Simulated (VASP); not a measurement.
Set up this calculation in VASP 6.6.1, as the native input.

- Task: single point
- Functional: PBE
- Potentials or basis: VASP PAW PBE potentials, release 64 (K_sv, Zn, Pt, C, N)
- Cutoff: 520 eV
- k mesh: 4 × 4 × 4
- Occupations: gaussian, width 0.1 eV
- Spin: collinear spin
- Starting moments: [0.0, 0.0, 1.0, 0.0, 0.0, 0.0, 0.0, 0.0, 0.0, 0.0, 0.0, 0.0, 0.0, 0.0, 0.0] μB
- Dipole correction: no
- Further INCAR settings: LREAL = Auto; ALGO = Normal; EDIFF = 1e-06; NBANDS = 60

The structure of KZnPtC6N6 lies in POSCAR:

```
KZnPtC6N6
1.0
    0.0000000000      5.4202794389      5.4202794389
    5.4202794389      0.0000000000      5.4202794389
    5.4202794389      5.4202794389      0.0000000000
K Zn Pt C N
1 1 1 6 6
Direct
    0.2500000000      0.2500000000      0.2500000000
    0.5000000000      0.5000000000      0.5000000000
    0.0000000000      0.0000000000      0.0000000000
    0.8058846031      0.1941153969      0.1941153969
    0.8058846031      0.1941153969      0.8058846031
    0.8058846031      0.8058846031      0.1941153969
    0.1941153969      0.8058846031      0.8058846031
    0.1941153969      0.8058846031      0.1941153969
    0.1941153969      0.1941153969      0.8058846031
    0.6982582192      0.3017417808      0.3017417808
    0.6982582192      0.3017417808      0.6982582192
    0.6982582192      0.6982582192      0.3017417808
    0.3017417808      0.6982582192      0.6982582192
    0.3017417808      0.6982582192      0.3017417808
    0.3017417808      0.3017417808      0.6982582192
```

These files were run (other wordings do the same):

INCAR

```
PREC = Accurate
ENCUT = 520
EDIFF = 1E-6
ISMEAR = 0
SIGMA = 0.1
LREAL = Auto
LASPH = T
NELM = 150
ALGO = Normal
ISIF = 2
LWAVE = F
LCHARG = F
ISPIN = 2
MAGMOM = 0 0 1 0 0 0 0 0 0 0 0 0 0 0 0
LORBIT = 11
LMAXMIX = 4
GGA = PE
NBANDS = 60
```

KPOINTS

```
Automatic mesh
0
Gamma
  4 4 4
```

Potentials or basis: VASP PAW PBE potentials, release 64 (K_sv, Zn, Pt, C, N).

The run is started by

```sh
$ cat potpaw_PBE.64/K_sv/POTCAR potpaw_PBE.64/Zn/POTCAR potpaw_PBE.64/Pt/POTCAR potpaw_PBE.64/C/POTCAR potpaw_PBE.64/N/POTCAR > POTCAR
$ mpirun -np 1 vasp_std > vasp.out
```

Results of the run:

| Property | Result |
| --- | --- |
| Pressure | 0.4 GPa |
| Largest force | 0.377 eV/Å |
| Band gap on the k mesh | zero (filled and empty bands overlap) |
| Net moment | 1.00 μB per cell |
| Site moments | K +0.00; Zn +0.01; Pt +0.48; C +0.06; N -0.00 μB |
| Valence electrons inside the program's atomic spheres | K 7.52; Zn 10.64; Pt 9.60; C 2.59; N 3.88 |

Caveat: spin-orbit coupling is left out, which moves the levels of the heavy elements.

Wall time 23 min on 1 thread of Intel(R) Xeon(R) Platinum 8259CL CPU @ 2.50GHz (Skylake/Cascade Lake), on a shared host, peak memory 0.77 GiB.
